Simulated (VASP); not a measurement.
# HfS2 in VASP: single point with PBE+D3(BJ)

Aim: the single point of HfS2 with PBE+D3(BJ).

Everything below comes from runs of VASP 6.6.1. Logs are shortened: lines on timing, memory, paths and dates and some standing lists are left out, and cuts for length are marked.

**1. The cell of the first run**

The cell holds a slab with vacuum, 3 atoms: a = 3.618 Å, b = 3.618 Å, c = 25.506 Å, α = 90.00°, β = 90.00°, γ = 120.00°.

**2. Single point, PBE+D3(BJ)**

INCAR

```
SYSTEM = HfS2
PREC     = Accurate       ! precision mode
ENCUT    = 400            ! plane-wave cutoff, eV
EDIFF    = 1E-6           ! SCF threshold, eV
ISMEAR   = 0              ! smearing method
SIGMA    = 0.04           ! smearing width, eV
LREAL    = .FALSE.        ! projectors in reciprocal space
LASPH    = .TRUE.         ! aspherical terms in the spheres
NELM     = 120            ! most SCF steps
ALGO     = Normal         ! electronic algorithm
ISIF     = 2              ! what is computed and relaxed
LWAVE    = .FALSE.        ! write WAVECAR
LCHARG   = .TRUE.         ! write CHGCAR
LDIPOL   = .TRUE.       
IDIPOL   = 3            
DIPOL    = 0.5 0.5 0.660
GGA      = PE             ! functional
IVDW     = 12             ! dispersion correction
LELF     = .TRUE.         ! ELF
LVHAR    = .TRUE.       
LVACPOTAV= .TRUE.       
NBANDS   = 18             ! bands
GGA_COMPAT= .FALSE.      
NELMDL   = -8
```

KPOINTS

```
regular mesh
0
G
  12 12 1
  0 0 0
```

POSCAR

```
HfS2
1.0
    3.6178544327      0.0000000000      0.0000000000
   -1.8089272164      3.1331538459      0.0000000000
    0.0000000000      0.0000000000     25.5061925756
S Hf
2 1
Direct
    0.3333333333      0.6666666667      0.6024285377
    0.6666666667      0.3333333333      0.7174316258
    1.0000000000      0.0000000000      0.6609657254
```

Potentials or basis: VASP PAW PBE potentials, release 64 (S, Hf_pv).

The run is started by

```sh
$ cat potpaw_PBE.64/S/POTCAR potpaw_PBE.64/Hf_pv/POTCAR > POTCAR
$ mpirun -np 1 vasp_std > vasp.out
```

OUTCAR:

```text
SYSTEM = HfS2
   PREC = Accurate
   ENCUT = 400
   EDIFF = 1E-6
   ISMEAR = 0
   LREAL = .FALSE.
   LASPH = .TRUE.
   NELM = 120
   ISIF = 2
   GGA = PE
   IVDW = 12
   NELMDL = -8
 IVDW          = 12

 ion  position               nearest neighbor table
   1  0.333  0.667  0.602-   3 2.57   3 2.57   3 2.57
   2  0.667  0.333  0.717-   3 2.54   3 2.54   3 2.54
   3  0.000  0.000  0.661-   2 2.54   2 2.54   2 2.54   1 2.57   1 2.57   1 2.57

  LATTYP: Found a hexagonal cell.
 ALAT       =     3.6178544327
 C/A-ratio  =     7.0500881255

  Lattice vectors:

 A1 = (   3.6178544327,   0.0000000000,   0.0000000000)
 A2 = (  -1.8089272164,   3.1331538459,   0.0000000000)
 A3 = (   0.0000000000,   0.0000000000,  25.5061925756)

Analysis of symmetry for initial positions (statically):
=====================================================================
 Subroutine PRICEL returns:
 Original cell was already a primitive cell.

 Routine SETGRP: Setting up the symmetry group for a
 hexagonal supercell.

 Subroutine GETGRP returns: Found  6 space group operations
 (whereof  6 operations were pure point group operations)
 out of a pool of 24 trial point group operations.

The static configuration has the point symmetry C_3v.

Analysis of symmetry for dynamics (positions and initial velocities):
=====================================================================
 Subroutine PRICEL returns:
 Original cell was already a primitive cell.

 Routine SETGRP: Setting up the symmetry group for a
 hexagonal supercell.

 Subroutine GETGRP returns: Found  6 space group operations
 (whereof  6 operations were pure point group operations)
 out of a pool of 24 trial point group operations.

The dynamic configuration has the point symmetry C_3v.

 Subroutine INISYM returns: Found  6 space group operations
 (whereof  6 operations are pure point group operations),
 and found     1 'primitive' translations

----------------------------------------------------------------------------------------

                                     Primitive cell

  volume of cell :     289.1202

  direct lattice vectors                    reciprocal lattice vectors
     3.617854433  0.000000000  0.000000000     0.276406920  0.159583610  0.000000000
    -1.808927216  3.133153846  0.000000000     0.000000000  0.319167219  0.000000000
     0.000000000  0.000000000 25.506192576     0.000000000  0.000000000  0.039206165

  length of vectors
     3.617854433  3.617854433 25.506192576     0.319167219  0.319167219  0.039206165

  position of ions in fractional coordinates (direct lattice)
     0.333333333  0.666666667  0.602428538
     0.666666667  0.333333333  0.717431626
     0.000000000  0.000000000  0.660965725

  ion indices of the primitive-cell ions
   primitive index   ion index
                 1           1
                 2           2
                 3           3

----------------------------------------------------------------------------------------

 KPOINTS: regular mesh

Automatic generation of k-mesh.
 Grid dimensions read from file:
 generate k-points for:   12   12    1

 Generating k-lattice:

  Cartesian coordinates                     Fractional coordinates (reciprocal lattice)
     0.023033910  0.013298634  0.000000000     0.083333333  0.000000000  0.000000000
     0.000000000  0.026597268  0.000000000     0.000000000  0.083333333  0.000000000
     0.000000000  0.000000000  0.039206165     0.000000000  0.000000000  1.000000000

  Length of vectors
     0.026597268  0.026597268  0.039206165

  Shift w.r.t. Gamma in fractional coordinates (k-lattice)
     0.000000000  0.000000000  0.000000000

 Subroutine IBZKPT returns following result:
 ===========================================

 Found     19 irreducible k-points:

 Following reciprocal coordinates:
            Coordinates               Weight
  0.000000  0.000000  0.000000      1.000000
  0.083333  0.000000  0.000000      6.000000
  0.166667  0.000000  0.000000      6.000000
  0.250000  0.000000  0.000000      6.000000
  0.333333  0.000000  0.000000      6.000000
  0.416667  0.000000  0.000000      6.000000
[... 11 lines left out ...]
  0.333333  0.250000  0.000000     12.000000
  0.333333  0.333333  0.000000      2.000000
   k-points           NKPTS =     19   k-points in BZ     NKDIM =     19   number of bands    NBANDS=     18
   number of dos      NEDOS =    301   number of ions     NIONS =      3
   total plane-waves  NPLWV =  96768
   dimension x,y,z NGX =    24 NGY =   24 NGZ =  168
   dimension x,y,z NGXF=    48 NGYF=   48 NGZF=  336
   ions per type =               2   1
   NGX,Y,Z   is equivalent  to a cutoff of  11.03, 11.03, 10.95 a.u.
   NGXF,Y,Z  is equivalent  to a cutoff of  22.06, 22.06, 21.90 a.u.
 SYSTEM =  HfS2
   PREC   = accura    normal or accurate (medium, high low for compatibility)
   ISTART =      0    job   : 0-new  1-cont  2-samecut
   ICHARG =      2    charge: 1-file 2-atom 10-const
   ISPIN  =      1    spin polarized calculation?
   LNONCOLLINEAR =      F non collinear calculations
   LSORBIT =      F    spin-orbit coupling
   LASPH  =      T    aspherical Exc in radial PAW
   ENCUT  =  400.0 eV  29.40 Ry    5.42 a.u.   5.90  5.90 41.59*2*pi/ulx,y,z
   NELM   =    120;   NELMIN=  2; NELMDL= -8     # of ELM steps
   EDIFF  = 0.1E-05   stopping-criterion for ELM
   LREAL  =      F    real-space projection
   EDIFFG = 0.1E-04   stopping-criterion for IOM
   NSW    =      0    number of steps for IOM
   IBRION =     -1    ionic relax: 0-MD 1-quasi-New 2-CG
   NFREE  =      0    steps in history (QN), initial steepest desc. (CG)
   ISIF   =      2    stress and relaxation
   ISYM   =      2    0-nonsym 1-usesym 2-fastsym
   POTIM  = 0.5000    time-step for ionic-motion
   TEBEG  =    0.0;   TEEND  =   0.0 temperature during run
   PSTRESS=    0.0 pullay stress
   NELECT =      22.0000    total number of electrons
   NUPDOWN=      -1.0000    fix difference up-down
   EMIN   =  10.00;   EMAX   =-10.00  energy-range for DOS
   EFERMI =   0.00;   METHOD = LEGACY
   ISMEAR =     0;   SIGMA  =   0.04  broadening in eV -4-tet -1-fermi 0-gaus
   EFERMI_NEDOS =   21; number of points for ismear=-14 and -15
   IALGO  =     38    algorithm
   IMIX   =      4    mixing-type and parameters
     AMIX     =   0.40;   BMIX     =  1.00
     AMIX_MAG =   1.60;   BMIX_MAG =  1.00
  volume/ion in A,a.u.               =      96.37       650.36
  Fermi-wavevector in a.u.,A,eV,Ry     =   0.693729  1.310957  6.547931  0.481259
  Thomas-Fermi vector in A             =   1.776023
   LORBIT       =      0    0 simple, 1 ext, 2 COOP (PROOUT), +10 PAW based schemes
   GGA     = PE    functional components
   LHFCALC =     F    Hartree Fock is set to
   AEXX    =    0.0000 exact exchange contribution
   IVDW    =    12    specifies the selected vdW correction
   LEPSILON=     F    determine dielectric tensor
   LRPA    =     F    only Hartree local field effects (RPA)
 non-spin polarized calculation
 Gauss-broadening in eV      SIGMA  =   0.04
  energy-cutoff  :      400.00
  volume of cell :      289.12
 maximum number of plane-waves:      5284
 NGX is ok and might be reduce to    24
   NGX = 11   NGY = 11   NGZ = 83

 number of electron      22.0000003 magnetization

 dipolmoment           0.000000      0.000000     -0.010868 electrons x Angstroem

 Free energy of the ion-electron system (eV)
  ---------------------------------------------------
  ext. energy  EPLUGINS =         0.00000000
  ---------------------------------------------------
  free energy    TOTEN  =       -22.91156215 eV

  energy without entropy =      -22.91156215  energy(sigma->0) =      -22.91156215

 E-fermi :  -3.9374     XC(G=0):  -2.6239

 val. band max:       -4.1207269533   @ k =   0.0000   0.0000   0.0000
 cond. band min:      -2.9358155351   @ k =   0.5000   0.0000   0.0000
 fundamental gap:      1.1849114182
 Fermi energy:        -3.9373881809

 k-point     1 :       0.0000    0.0000    0.0000
  band No.  band energies     occupation
      1     -34.8074      2.00000
      2     -34.6989      2.00000
      3     -34.6989      2.00000
      4     -16.9680      2.00000
      5     -15.5976      2.00000
      6      -8.2543      2.00000
[... 10 lines left out ...]
     17       1.5209      0.00000
     18       1.8231      0.00000

 k-point     2 :       0.0833    0.0000    0.0000
  band No.  band energies     occupation
      1     -34.8048      2.00000
      2     -34.7122      2.00000
      3     -34.7019      2.00000
      4     -16.8882      2.00000
      5     -15.6003      2.00000
      6      -8.1639      2.00000
[... 10 lines left out ...]
     17       1.4824      0.00000
     18       1.9879      0.00000

 k-point     3 :       0.1667    0.0000    0.0000
  band No.  band energies     occupation
      1     -34.7979      2.00000
      2     -34.7485      2.00000
      3     -34.7101      2.00000
      4     -16.6641      2.00000
      5     -15.6064      2.00000
      6      -7.9210      2.00000
[... 10 lines left out ...]
     17       1.9921      0.00000
     18       2.3948      0.00000

 k-point     4 :       0.2500    0.0000    0.0000
  band No.  band energies     occupation
      1     -34.7987      2.00000
      2     -34.7871      2.00000
      3     -34.7213      2.00000
      4     -16.3460      2.00000
      5     -15.6051      2.00000
      6      -7.7547      2.00000
[... 10 lines left out ...]
     17       2.6165      0.00000
     18       2.9249      0.00000

 k-point     5 :       0.3333    0.0000    0.0000
  band No.  band energies     occupation
      1     -34.8464      2.00000
      2     -34.7782      2.00000
      3     -34.7324      2.00000
      4     -16.0403      2.00000
      5     -15.5574      2.00000
      6      -8.1504      2.00000
[... 10 lines left out ...]
     17       2.5643      0.00000
     18       3.3808      0.00000

 k-point     6 :       0.4167    0.0000    0.0000
  band No.  band energies     occupation
      1     -34.8815      2.00000
      2     -34.7711      2.00000
      3     -34.7406      2.00000
      4     -15.8898      2.00000
      5     -15.4181      2.00000
      6      -8.6709      2.00000
[... 202 lines left out ...]
 k-point    16 :       0.4167    0.1667    0.0000
  band No.  band energies     occupation
      1     -34.8774      2.00000
      2     -34.7747      2.00000
      3     -34.7665      2.00000
      4     -15.7434      2.00000
      5     -15.3683      2.00000
      6      -8.5578      2.00000
[... 10 lines left out ...]
     17       3.2577      0.00000
     18       3.4523      0.00000

 k-point    17 :       0.2500    0.2500    0.0000
  band No.  band energies     occupation
      1     -34.8569      2.00000
      2     -34.7823      2.00000
      3     -34.7681      2.00000
      4     -15.7107      2.00000
      5     -15.5060      2.00000
      6      -8.1090      2.00000
[... 10 lines left out ...]
     17       3.6828      0.00000
     18       3.9390      0.00000

 k-point    18 :       0.3333    0.2500    0.0000
  band No.  band energies     occupation
      1     -34.8584      2.00000
      2     -34.8019      2.00000
      3     -34.7653      2.00000
      4     -15.6532      2.00000
      5     -15.4118      2.00000
      6      -8.1847      2.00000
[... 10 lines left out ...]
     17       3.6648      0.00000
     18       4.1511      0.00000

 k-point    19 :       0.3333    0.3333    0.0000
  band No.  band energies     occupation
      1     -34.8356      2.00000
      2     -34.8327      2.00000
      3     -34.7641      2.00000
      4     -15.6083      2.00000
      5     -15.4030      2.00000
      6      -7.8613      2.00000
[... 10 lines left out ...]
     17       3.7489      0.00000
     18       5.0265      0.00000

------------------------ aborting loop because EDIFF is reached ----------------------------------------

 Edisp (eV)   -0.68398

 E8    (eV) :    -0.3140

  FORCE on cell =-STRESS in cart. coord.  units (eV):
  Direction    XX          YY          ZZ          XY          YZ          ZX
  --------------------------------------------------------------------------------------
  -------------------------------------------------------------------------------------
  Total      -0.45422    -0.45422    -0.60936     0.00000     0.00000     0.00000
  in kB      -2.51709    -2.51709    -3.37683     0.00000     0.00000     0.00000
  external pressure =       -2.80 kB  Pullay stress =        0.00 kB

 VOLUME and BASIS-vectors are now :
 -----------------------------------------------------------------------------
  energy-cutoff  :      400.00
  volume of cell :      289.12
      direct lattice vectors                 reciprocal lattice vectors
     3.617854433  0.000000000  0.000000000     0.276406920  0.159583610  0.000000000
    -1.808927216  3.133153846  0.000000000     0.000000000  0.319167219  0.000000000
     0.000000000  0.000000000 25.506192576     0.000000000  0.000000000  0.039206165

 POSITION                                       TOTAL-FORCE (eV/Angst)
 -----------------------------------------------------------------------------------
     -0.00000      2.08877     15.36566         0.000000     -0.000000      0.428374
      1.80893      1.04438     18.29895         0.000000      0.000000      0.039244
      0.00000      0.00000     16.85872        -0.000000      0.000000     -0.467619
 -----------------------------------------------------------------------------------
    total drift:                                0.000000      0.000000     -0.000186

  FREE ENERGIE OF THE ION-ELECTRON SYSTEM (eV)
  ---------------------------------------------------
  free  energy   TOTEN  =       -23.5955445880 eV

  energy  without entropy=      -23.5955445880  energy(sigma->0) =      -23.59554459

 vacuum level on the upper side and lower side of the slab         2.121         2.295
```

Wall time 1.7 min (1 thread of Intel Xeon 8481C, shared host); peak memory 0.31 GiB.

Results:

```yaml
Free_energy: -23.5955 eV
Largest_force: 0.468 eV/Å
Band_gap_on_the_k_mesh: 1.18 eV (least direct gap 2.06 eV)
Dispersion_energy_per_atom: -0.228 eV
```

Forces on the atoms (eV/Å):
```
S    0.000  0.000  0.428
S    0.000  0.000  0.039
Hf   0.000  0.000 -0.468
```

Levels at points of the mesh, in eV from the valence-band top:
```tsv
k point	band 8	band 9	band 10	band 11	band 12	band 13	band 14	band 15
(0.00, 0.00, 0.00)	-2.57	-0.96	0.00	0.00	2.06	2.06	2.72	5.29
(0.50, 0.00, 0.00)	-2.40	-2.35	-1.34	-1.03	1.18	4.16	4.27	6.19
```

Caveat: spin-orbit coupling is left out, which moves the levels of the heavy elements.
